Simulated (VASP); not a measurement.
Wanted: the native input for a VASP 6.6.1 run.

```
Task                   : single point
Functional             : PBE
Potentials or basis    : VASP PAW PBE potentials, release 64 (Pt, P, S)
Cutoff                 : 400 eV
k mesh                 : 3 × 3 × 1
Occupations            : gaussian, width 0.05 eV
Spin                   : collinear spin
Dipole correction      : no
Further INCAR settings : LREAL = Auto; ALGO = Normal; EDIFF = 1e-06; NBANDS = 234
```

The structure of PPt18S35 (a cell with a defect) lies in POSCAR:

```
PPt18S35
1.0
   10.6296000000      0.0000000000      0.0000000000
   -5.3148000000      9.2055040000      0.0000000000
    0.0000000000      0.0000000000     10.0776000000
Pt P S
18 1 35
Direct
    0.0000824294     -0.0000055602      0.0095486048
    0.0001913253      0.0002090129      0.4941529447
    0.0000813285      0.3334870989      0.0095390395
    0.0001908904      0.3333789103      0.4941576957
   -0.0002329574      0.6665831790      0.0029046249
    0.0001959595      0.6667969898      0.4954344868
    0.3335070308      0.0000623296      0.0052070915
    0.3334369729      0.0001335927      0.4944865122
    0.3335769522      0.3334873620      0.0095444495
    0.3333613499      0.3333788791      0.4941544034
    0.3335060902      0.6668411430      0.0052056572
    0.3334369278      0.6667010308      0.4944842668
    0.6667269103      0.0000626033      0.0052064709
    0.6668690867      0.0001336403      0.4944846197
    0.6669851852      0.3338022139      0.0029036297
    0.6667729921      0.3333739503      0.4954335232
    0.6669847654      0.6665834361      0.0029094278
    0.6667727890      0.6667967381      0.4954299771
    0.1112462202      0.2223225789      0.1279702924
    0.1112482554      0.2223216759      0.6172986067
    0.1111700129      0.5569230665      0.1276275717
    0.1113421404      0.5551684969      0.6178504070
    0.1111721120      0.8876454903      0.1276343916
    0.1113402777      0.8895720094      0.6178474667
    0.4459248466      0.2223983040      0.1276328497
    0.4439989014      0.2222302655      0.6178482144
    0.4459203929      0.5569242272      0.1276323697
    0.4439993623      0.5551684185      0.6178456298
    0.4445796952      0.8889894055      0.1262039042
    0.4445809006      0.8889908094      0.6177755628
    0.7766455424      0.2223995892      0.1276290123
    0.7784013938      0.2222291965      0.6178503525
    0.7779125462      0.5556558723      0.1242025798
    0.7779123528      0.5556570638      0.6186505681
    0.7766442633      0.8876490208      0.1276348575
    0.7784019981      0.8895707817      0.6178452193
    0.2214330305      0.1121373081      0.3709060148
    0.2209637624      0.1126047067      0.8867682557
    0.2214316568      0.4426894830      0.3709114225
    0.2209642452      0.4417545391      0.8867658171
    0.2225037469      0.7779498927      0.3724356666
    0.2227577999      0.7780780161      0.8813075413
    0.5556190952      0.1110650868      0.3724362091
    0.5554914549      0.1108113736      0.8813076241
    0.5562229154      0.4448083389      0.3733407638
    0.5600617852      0.4467333981      0.8766852198
    0.5556194469      0.7779503419      0.3724323459
    0.5554918587      0.7780769880      0.8813098818
    0.8908803032      0.1121380389      0.3709095583
    0.8918133510      0.1126041206      0.8867673703
    0.8887605447      0.4448102079      0.3733447238
    0.8868371547      0.4467318685      0.8766812946
    0.8887608564      0.7773461402      0.3733404242
    0.8868361945      0.7735064763      0.8766868449
```

These files were run (other wordings do the same):

INCAR

```
  PREC = Accurate
  ENCUT = 400
  EDIFF = 1E-6
  ISMEAR = 0
  SIGMA = 0.05
  LREAL = Auto
  LASPH = True
  NELM = 200
  ALGO = Normal
  ISIF = 2
  LWAVE = False
  LCHARG = False
  ISPIN = 2
  MAGMOM = 0.2 0 0.2 0 0 0 0 0 0.2 0 0 0 0 0 0 0 0 0 0.2 0 0 0 0 0 0 0 0 0 0 0 0 0 0 0 0 0 0 0 0 0 0 0 0 0 0 0 0 0 0 0 0 0 0 0
  LORBIT = 11
  LMAXMIX = 4
  GGA = PE
  NBANDS = 234
  GGA_COMPAT = False
  LUSENCCL = False
```

KPOINTS

```
Automatic mesh
0
Gamma
  3 3 1
```

Potentials or basis: VASP PAW PBE potentials, release 64 (Pt, P, S).

Run with:

```bash
$ cat potpaw_PBE.64/Pt/POTCAR potpaw_PBE.64/P/POTCAR potpaw_PBE.64/S/POTCAR > POTCAR
$ mpirun -np 1 vasp_std > vasp.out
```

Results of the run:

| Property | Result |
| --- | --- |
| Pressure | 3.7 GPa |
| Largest force | 0.044 eV/Å |
| Net moment | 0.03 μB per cell |
| Valence electrons inside the program's atomic spheres | Pt 9.51, 9.46, 9.45 (each value once); P 2.41; S 3.64, 3.63 (each value once) |

Caveat: the k points lie up to 0.62 Å⁻¹ apart.

Wall time 7.1 min on 1 × NVIDIA H100 80GB with 1 thread of AMD EPYC 7R13 Processor (Zen 3), on a shared host, peak memory 2 GiB.
